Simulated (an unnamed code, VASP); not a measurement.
**Two plane-wave programs on Mg3CdS4**

```xyz
8
Lattice="5.3135 0.0004 0.0001 0.0004 5.3141 0.0004 0.0001 0.0004 5.3123" Properties=species:S:1:pos:R:3 pbc="T T T"
Mg    2.6559   -0.0019    2.6560
Mg    2.6579    2.6566   -0.0001
Mg    0.0012    2.6570    2.6562
Cd   -0.0018    0.0017    0.0001
S     0.0010    2.6584    0.0004
S     2.6579    2.6571    2.6565
S     0.0002    0.0003    2.6564
S     2.6559    0.0005    0.0003
```

Change from the starting cell: cell x1, atoms moved at random (sigma 0.05 Å) and cell strained at random (1.5 %), then relaxed without symmetry.

Alike in both runs: functional PBE; k mesh 4 × 4 × 4; occupations gaussian, width 0.1 eV; no spin polarisation.

The unnamed code relaxed the structure, and its values are those at the end. VASP's run is a single point on that final structure, the one shown.

```csv
,VASP,unnamed code
version,VASP 6.6.1,unnamed code
potentials or method,"VASP PAW PBE potentials, release 64 (Mg, Cd, S), cutoff 520 eV","scalar-relativistic, plane waves, PAW"
valence electrons in the cell,42,74
```

|  | VASP | unnamed code | unnamed code less VASP |
| --- | --- | --- | --- |
| gap on the k mesh at the Fermi level (eV) | 0.51 | 0.51 | +0.007 |
| least direct gap on the mesh (eV) | 1.20 | 1.22 | +0.016 |
| pressure (GPa) | -0.1 | 0.0 | +0.06 |

With one functional, cell and mesh, what is left measures potentials, basis and numerics. VASP's potentials hold 42 valence electrons a cell and the unnamed code's 74, so a difference there can come from the potentials and not from the codes.

Time and hardware:

- unnamed code: 27 s of wall time on 4 threads of an Arm Neoverse V2, started by `dft run input.yaml --threads 4 --pin off --max-ram 8192MiB --backend cpu --events-out ev --progress --plain --runs-dir out`.

Each run was timed once on a shared host, so it is rough. The unnamed code's time covers its whole relaxation, of 5 steps. The unnamed code was a development build. These times show the scale of the cost.
